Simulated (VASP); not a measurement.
Write the native input for VASP 6.6.1 that does the following.

```
Task                   : relaxation of cell and atoms
Functional             : LDA
Potentials or basis    : VASP PAW LDA potentials, release 64 (In_d, P)
Cutoff                 : 500 eV
k mesh                 : 10 × 10 × 10
Occupations            : gaussian, width 0.01 eV
Spin                   : no spin polarisation
Dipole correction      : no
Further INCAR settings : ALGO = Normal; EDIFF = 1e-07; IBRION = 2; EDIFFG = -0.001; NSW = 80; ISIF = 3
```

The structure of InP lies in POSCAR:

```
InP
1.0
    0.0000000000      2.9135471974      2.9135471974
    2.9135471974      0.0000000000      2.9135471974
    2.9135471974      2.9135471974      0.0000000000
In P
1 1
Direct
    0.0000000000      0.0000000000      0.0000000000
    0.2500000000      0.2500000000      0.2500000000
```

One way to write it, as run:

INCAR

```
SYSTEM = InP
PREC = Accurate ; ENCUT = 500
EDIFF = 1E-7 ; ISMEAR = 0
SIGMA = 0.01 ; LREAL = .FALSE.
LASPH = .TRUE. ; NELM = 120
ALGO = Normal ; ISIF = 3
LWAVE = .FALSE. ; LCHARG = .FALSE.
GGA = CA ; IBRION = 2
NSW = 80 ; EDIFFG = -0.001
GGA_COMPAT = .FALSE. ; NELMIN = 4
```

KPOINTS

```
Automatic mesh
0
G
  10 10 10
  0 0 0
```

Potentials or basis: VASP PAW LDA potentials, release 64 (In_d, P).

Run with:

```sh
$ cat potpaw_LDA.64/In_d/POTCAR potpaw_LDA.64/P/POTCAR > POTCAR
$ mpirun -np 1 vasp_std > vasp.out
```

Results of the run:

| Property | Result |
| --- | --- |
| Relaxed volume | 24.74 Å³/atom |
| Relaxed cell | a = 4.121 Å, b = 4.121 Å, c = 4.121 Å, α = 60.00°, β = 60.00°, γ = 60.00° |
| Space group after relaxing (to 0.1 Å) | F-43m (No. 216) |
| Energy gained by relaxing | 0.0 meV/atom |
| Ionic steps | 6 |
| Pressure after relaxing | 0.0 GPa |
| Band gap on the k mesh | 0.60 eV |

Caveat: semilocal functionals underestimate gaps, and a narrow one can read as zero; spin-orbit coupling is left out, which moves the levels of the heavy elements.

It took 45 s on 1 thread of Intel Xeon 8481C, with other jobs on the host, peak memory 0.16 GiB.
